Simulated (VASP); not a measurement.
# Al3Pd (Fm-3m) in VASP: further runs

The runs below take Al3Pd through single point, with PBE.

Program: VASP 6.6.1. These are calculated values, not measurements. Logs are shortened: lines on timing, memory, paths and dates and some standing lists are left out, and cuts for length are marked.

## (1) The cell of the first run

The structure is cubic, space group Fm-3m (No. 225). Conventional cell: a = 6.310 Å, b = 6.310 Å, c = 6.310 Å, α = 90.00°, β = 90.00°, γ = 90.00°. Pd (site symmetry m-3m) has 14 Al at 2.73 to 3.16 Å within 3.6 Å. Al (site symmetry m-3m) has 8 Al at 2.73 Å and 6 Pd at 3.16 Å within 3.6 Å. Al (site symmetry -43m) has 4 Pd at 2.73 Å and 10 Al at 2.73 to 3.16 Å within 3.6 Å.

## (2) Single point, PBE

Contents of INCAR:

```
  ALGO = Normal
  EDIFF = 1E-6
  ENCUT = 500
  GGA = PE
  GGA_COMPAT = F
  ISIF = 2
  ISMEAR = 1
  LASPH = T
  LCHARG = F
  LREAL = F
  LWAVE = F
  NBANDS = 18
  NELM = 120
  PREC = Accurate
  SIGMA = 0.05
```

Contents of KPOINTS:

```
k-points
0
Gamma
  7 7 7
```

Contents of POSCAR:

```
Al3Pd
1.0
    0.0000000000      3.1551859332      3.1551859332
    3.1551859332      0.0000000000      3.1551859332
    3.1551859332      3.1551859332      0.0000000000
Pd Al
1 3
Direct
    0.0000000000      0.0000000000      0.0000000000
    0.5000000000      0.5000000000      0.5000000000
    0.2500000000      0.2500000000      0.2500000000
    0.7500000000      0.7500000000      0.7500000000
```

Potentials or basis: VASP PAW PBE potentials, release 64 (Pd, Al).

Run with:

```bash
$ cat potpaw_PBE.64/Pd/POTCAR potpaw_PBE.64/Al/POTCAR > POTCAR
$ mpirun -np 1 vasp_std > vasp.out
```

OUTCAR:

```text
EDIFF = 1E-6
   ENCUT = 500
   GGA = PE
   ISIF = 2
   ISMEAR = 1
   LASPH = T
   LREAL = F
   NELM = 120
   PREC = Accurate

 ion  position               nearest neighbor table
   1  0.000  0.000  0.000-   4 2.73   4 2.73   4 2.73   3 2.73   4 2.73   3 2.73   3 2.73   3 2.73
                             2 3.16   2 3.16   2 3.16   2 3.16   2 3.16   2 3.16
   2  0.500  0.500  0.500-   3 2.73   3 2.73   3 2.73   3 2.73   4 2.73   4 2.73   4 2.73   4 2.73
                             1 3.16   1 3.16   1 3.16   1 3.16   1 3.16   1 3.16
   3  0.250  0.250  0.250-   1 2.73   1 2.73   1 2.73   1 2.73   2 2.73   2 2.73   2 2.73   2 2.73
                             4 3.16   4 3.16   4 3.16   4 3.16   4 3.16   4 3.16
   4  0.750  0.750  0.750-   2 2.73   2 2.73   2 2.73   1 2.73   2 2.73   1 2.73   1 2.73   1 2.73
                             3 3.16   3 3.16   3 3.16   3 3.16   3 3.16   3 3.16

  LATTYP: Found a face centered cubic cell.
 ALAT       =     6.3103718664

  Lattice vectors:

 A1 = (   0.0000000000,   3.1551859332,   3.1551859332)
 A2 = (   3.1551859332,   0.0000000000,   3.1551859332)
 A3 = (   3.1551859332,   3.1551859332,   0.0000000000)

Analysis of symmetry for initial positions (statically):
=====================================================================
 Subroutine PRICEL returns:
 Original cell was already a primitive cell.

 Routine SETGRP: Setting up the symmetry group for a
 face centered cubic supercell.

 Subroutine GETGRP returns: Found 48 space group operations
 (whereof 48 operations were pure point group operations)
 out of a pool of 48 trial point group operations.

The static configuration has the point symmetry O_h .

Analysis of symmetry for dynamics (positions and initial velocities):
=====================================================================
 Subroutine PRICEL returns:
 Original cell was already a primitive cell.

 Routine SETGRP: Setting up the symmetry group for a
 face centered cubic supercell.

 Subroutine GETGRP returns: Found 48 space group operations
 (whereof 48 operations were pure point group operations)
 out of a pool of 48 trial point group operations.

The dynamic configuration has the point symmetry O_h .

 Subroutine INISYM returns: Found 48 space group operations
 (whereof 48 operations are pure point group operations),
 and found     1 'primitive' translations

----------------------------------------------------------------------------------------

[... 92 lines left out ...]
   LREAL  =      F    real-space projection
   EDIFFG = 0.1E-04   stopping-criterion for IOM
   NSW    =      0    number of steps for IOM
   IBRION =     -1    ionic relax: 0-MD 1-quasi-New 2-CG
   NFREE  =      0    steps in history (QN), initial steepest desc. (CG)
   ISIF   =      2    stress and relaxation
   ISYM   =      2    0-nonsym 1-usesym 2-fastsym
   POTIM  = 0.5000    time-step for ionic-motion
   TEBEG  =    0.0;   TEEND  =   0.0 temperature during run
   PSTRESS=    0.0 pullay stress
   NELECT =      19.0000    total number of electrons
   NUPDOWN=      -1.0000    fix difference up-down
   EMIN   =  10.00;   EMAX   =-10.00  energy-range for DOS
   EFERMI =   0.00;   METHOD = LEGACY
   ISMEAR =     1;   SIGMA  =   0.05  broadening in eV -4-tet -1-fermi 0-gaus
   EFERMI_NEDOS =   21; number of points for ismear=-14 and -15
   IALGO  =     38    algorithm
   IMIX   =      4    mixing-type and parameters
     AMIX     =   0.40;   BMIX     =  1.00
     AMIX_MAG =   1.60;   BMIX_MAG =  1.00
  volume/ion in A,a.u.               =      15.71       105.98
  Fermi-wavevector in a.u.,A,eV,Ry     =   1.098899  2.076618 16.430107  1.207579
  Thomas-Fermi vector in A             =   2.235284
   LORBIT       =      0    0 simple, 1 ext, 2 COOP (PROOUT), +10 PAW based schemes
   GGA     = PE    functional components
   LHFCALC =     F    Hartree Fock is set to
   AEXX    =    0.0000 exact exchange contribution
   IVDW    =     0    specifies the selected vdW correction
   LEPSILON=     F    determine dielectric tensor
   LRPA    =     F    only Hartree local field effects (RPA)
 non-spin polarized calculation
 Methfessel and Paxton  Order N= 1 SIGMA  =   0.05
  energy-cutoff  :      500.00
  volume of cell :       62.82
 maximum number of plane-waves:      1639
 NGX is ok and might be reduce to    36

 number of electron      19.0000002 magnetization

 Free energy of the ion-electron system (eV)
  ---------------------------------------------------
  ext. energy  EPLUGINS =         0.00000000
  ---------------------------------------------------
  free energy    TOTEN  =       -17.37708294 eV

  energy without entropy =      -17.37643108  energy(sigma->0) =      -17.37686566

 E-fermi :   8.9492     XC(G=0): -10.9834

 val. band max:        8.9145479418   @ k =   0.1429   0.0000   0.0000
 cond. band min:       8.9502647505   @ k =   0.2857   0.1429   0.0000
 fundamental gap:      0.0357168087
 Fermi energy:         8.9492127243

 k-point     1 :       0.0000    0.0000    0.0000
  band No.  band energies     occupation
      1      -1.8639      2.00000
      2       4.3101      2.00000
      3       4.3101      2.00000
      4       4.3101      2.00000
      5       5.2305      2.00000
      6       5.2305      2.00000
[... 397 lines left out ...]
      5       5.2166      2.00000
      6       5.2299      2.00000
[... 10 lines left out ...]
     17      17.5208      0.00000
     18      18.1068      0.00000

------------------------ aborting loop because EDIFF is reached ----------------------------------------

  FORCE on cell =-STRESS in cart. coord.  units (eV):
  Direction    XX          YY          ZZ          XY          YZ          ZX
  --------------------------------------------------------------------------------------
  -------------------------------------------------------------------------------------
  Total       -0.0350372     -0.0350372     -0.0350372      0.0000000      0.0000000     -0.0000000
  in kB       -0.8935844     -0.8935844     -0.8935844      0.0000000      0.0000000     -0.0000000
  external PRESSURE =      -0.8935844 kB  Pullay stress =       0.0000000 kB

 VOLUME and BASIS-vectors are now :
 -----------------------------------------------------------------------------
  energy-cutoff  :      500.00
  volume of cell :       62.82
      direct lattice vectors                 reciprocal lattice vectors
     0.000000000  3.155185933  3.155185933    -0.158469266  0.158469266  0.158469266
     3.155185933  0.000000000  3.155185933     0.158469266 -0.158469266  0.158469266
     3.155185933  3.155185933  0.000000000     0.158469266  0.158469266 -0.158469266

 POSITION                                       TOTAL-FORCE (eV/Angst)
 -----------------------------------------------------------------------------------
      0.00000      0.00000      0.00000        -0.000000     -0.000000     -0.000000
      3.15519      3.15519      3.15519        -0.000000     -0.000000     -0.000000
      1.57759      1.57759      1.57759         0.000000      0.000000      0.000000
      4.73278      4.73278      4.73278        -0.000000     -0.000000     -0.000000
 -----------------------------------------------------------------------------------
    total drift:                               -0.000000      0.000000      0.000000

  FREE ENERGIE OF THE ION-ELECTRON SYSTEM (eV)
  ---------------------------------------------------
  free  energy   TOTEN  =       -17.3770829440 eV

  energy  without entropy=      -17.3764310842  energy(sigma->0) =      -17.37686566
```

OSZICAR:

```text
N       E                     dE             d eps       ncg     rms          rms(c)
DAV:   1     0.516235558407E+02    0.51624E+02   -0.71386E+03   720   0.840E+02
DAV:   2    -0.159718078805E+02   -0.67595E+02   -0.61988E+02   824   0.154E+02
DAV:   3    -0.179857528200E+02   -0.20139E+01   -0.19824E+01   866   0.260E+01
DAV:   4    -0.180028820344E+02   -0.17129E-01   -0.17119E-01   824   0.268E+00
DAV:   5    -0.180031373997E+02   -0.25537E-03   -0.25536E-03   848   0.326E-01    0.762E+00
DAV:   6    -0.177293006255E+02    0.27384E+00   -0.45513E+00   758   0.194E+01    0.533E+00
DAV:   7    -0.174170769471E+02    0.31222E+00   -0.81302E-01   748   0.103E+01    0.197E+00
DAV:   8    -0.173810417624E+02    0.36035E-01   -0.58623E-02   796   0.131E+00    0.496E-01
DAV:   9    -0.173771737481E+02    0.38680E-02   -0.79938E-03   818   0.845E-01    0.142E-01
DAV:  10    -0.173770832779E+02    0.90470E-04   -0.31222E-04   828   0.143E-01    0.402E-02
DAV:  11    -0.173770829440E+02    0.33394E-06   -0.45992E-06   834   0.181E-02
   1 F= -.17377083E+02 E0= -.17376866E+02  d E =-.651860E-03
```

stdout:

```text
POSCAR found type information on POSCAR PdAl
 POSCAR found :  2 types and       4 ions
 scaLAPACK will be used
 LDA part: xc-table for (Slater+PW92), standard interpolation
 POSCAR, INCAR and KPOINTS ok, starting setup
 FFT: planning ... GRIDC
 FFT: planning ... GRID_SOFT
 FFT: planning ... GRID
 WAVECAR not read
 entering main loop
```

Run time: 17 s. Hardware: 1 thread of Intel Xeon (Emerald Rapids), shared host; peak memory 0.2 GiB.

Results:

```yaml
Free_energy: -17.3771 eV
Pressure: -0.1 GPa
Band_gap_on_the_k_mesh: zero (an odd number of electrons rules out a gap without spin polarisation)
```

Levels at points of the mesh, in eV from the Fermi level:
| k point | band 6 | band 7 | band 8 | band 9 | band 10 | band 11 | band 12 | band 13 | band 14 | band 15 |
| --- | --- | --- | --- | --- | --- | --- | --- | --- | --- | --- |
| (0.00, 0.00, 0.00) | -3.72 | -0.06 | -0.06 | -0.06 | 0.62 | 1.93 | 1.93 | 1.93 | 2.75 | 3.67 |

## (3) Single point, PBE

This run uses another cell than the first one, of 15.39 Å³/atom.

Contents of INCAR:

```
SYSTEM = Al3Pd
PREC = Accurate
ENCUT = 500
EDIFF = 1E-6
ISMEAR = 1
SIGMA = 0.05
LREAL = .FALSE.
LASPH = .TRUE.
NELM = 120
ALGO = Normal
ISIF = 2
LWAVE = .FALSE.
LCHARG = .FALSE.
GGA = PE
NBANDS = 18
GGA_COMPAT = .FALSE.
```

Contents of KPOINTS:

```
Automatic mesh
0
G
  7 7 7
  0 0 0
```

Contents of POSCAR:

```
Al3Pd
1.0
    0.0000000000      3.1340095506      3.1340095506
    3.1340095506      0.0000000000      3.1340095506
    3.1340095506      3.1340095506      0.0000000000
Pd Al
1 3
Direct
    0.0000000000      0.0000000000      0.0000000000
    0.5000000000      0.5000000000      0.5000000000
    0.2500000000      0.2500000000      0.2500000000
    0.7500000000      0.7500000000      0.7500000000
```

Potentials or basis: VASP PAW PBE potentials, release 64 (Pd, Al).

Run with:

```bash
$ cat potpaw_PBE.64/Pd/POTCAR potpaw_PBE.64/Al/POTCAR > POTCAR
$ mpirun -np 1 vasp_std > vasp.out
```

Run time: 9.1 s. Hardware: 1 thread of Intel Xeon 8481C, shared host; peak memory 0.18 GiB.

The run converged. Its results:

* Free energy: -17.3690 eV
* Pressure: 2.2 GPa
* Band gap on the k mesh: zero (an odd number of electrons rules out a gap without spin polarisation)

Levels at points of the mesh, in eV from the Fermi level:
```tsv
k point	band 8	band 9	band 10	band 11	band 12	band 13
(0.00, 0.00, 0.00)	-0.09	-0.09	0.72	1.96	1.96	1.96
```

The gap in the log of VASP goes by the Fermi energy; the results here count the filled bands.